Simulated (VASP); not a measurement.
# Al3W4O16 (a cell with a defect): single point with PBE

The system is Al3W4O16 (a cell with a defect).

```xyz
23
Lattice="4.5459 2.8597 0.0000 4.5459 -2.8597 0.0000 0.3638 0.0000 -9.0976" Properties=species:S:1:pos:R:3 pbc="T T T"
Al    2.3717   -0.0052   -2.2736
Al    6.9176    0.0019   -2.2735
Al    2.5537   -0.0129   -6.8224
W     4.5278    1.4548    0.0722
W     4.5854   -1.4440    0.0228
W     4.7033    1.4160   -4.5694
W     4.7623   -1.4046   -4.6201
O     6.0871   -1.4285   -3.1627
O     3.2035   -1.4356   -1.3808
O     3.2024    1.4311   -1.3846
O     6.0858    1.4241   -3.1665
O     0.9232   -0.0036   -0.9934
O     8.3516    0.0057   -3.6221
O     3.8203   -0.0035   -3.5538
O     5.4837    0.0054   -0.9251
O     6.1712   -1.5797   -7.7695
O     3.4834   -1.2921   -5.8717
O     3.4820    1.2802   -5.8753
O     6.1699    1.5676   -7.7731
O     1.1771   -0.0077   -5.4715
O     8.4425    0.0066   -8.2709
O     3.9303   -0.0077   -8.1733
O     5.7565    0.0069   -5.3739
```

```yaml
Program: VASP 6.6.1
Task: single point
Functional: PBE
Potentials_or_basis: VASP PAW PBE potentials, release 64 (Al, W_sv, O)
Cutoff: 520 eV
k_mesh: 3 × 3 × 2
Occupations: fermi-dirac, width 0.05 eV
Spin: no spin polarisation
```

```yaml
Pressure: 13.5 GPa
Largest_force: 0.332 eV/Å
Band_gap_on_the_k_mesh: zero (an odd number of electrons rules out a gap without spin polarisation)
```

Forces in eV/Å, atoms in the order of the input:
```
Al   0.000 -0.004  0.000
Al  -0.001  0.001  0.000
Al   0.000 -0.003 -0.001
W   -0.073 -0.093 -0.200
W   -0.132  0.068 -0.138
W    0.133  0.068  0.138
W    0.072 -0.093  0.201
O    0.082 -0.004  0.086
O   -0.078  0.003 -0.081
O   -0.082 -0.003 -0.085
O    0.078  0.003  0.082
O    0.140 -0.021 -0.148
O   -0.136  0.030  0.134
O   -0.141 -0.022  0.148
O    0.137  0.030 -0.134
O    0.228 -0.038  0.238
O   -0.232  0.035 -0.232
O   -0.228 -0.038 -0.238
O    0.231  0.034  0.232
O    0.148 -0.019 -0.138
O   -0.215  0.041  0.170
O   -0.148 -0.019  0.138
O    0.216  0.042 -0.171
```

Stress tensor (GPa, compression positive):
```
11.04  0.00  1.32
 0.00 17.65  0.00
 1.32  0.00 11.79
```

Levels at points of the mesh, in eV from the Fermi level:
```csv
k point,band 77,band 78,band 79,band 80,band 81,band 82,band 83,band 84
"(0.00, 0.00, 0.00)",-1.90,-1.77,-1.64,-1.11,-0.25,-0.06,1.62,1.76
"(0.00, 0.00, 0.50)",-1.95,-1.90,-1.53,-1.27,-0.15,-0.12,1.65,1.65
```

It took 7.4 min on 1 thread of Oxide Virtual Turin-like Processor (shared host), peak memory 0.39 GiB.

Caveat: the k points lie up to 0.43 Å⁻¹ apart, too coarse for converged energies and pressures of a metal; spin-orbit coupling is left out, which moves the levels of the heavy elements; an odd number of electrons without spin polarisation forces a metal; a magnetic or distorted state may lie lower.
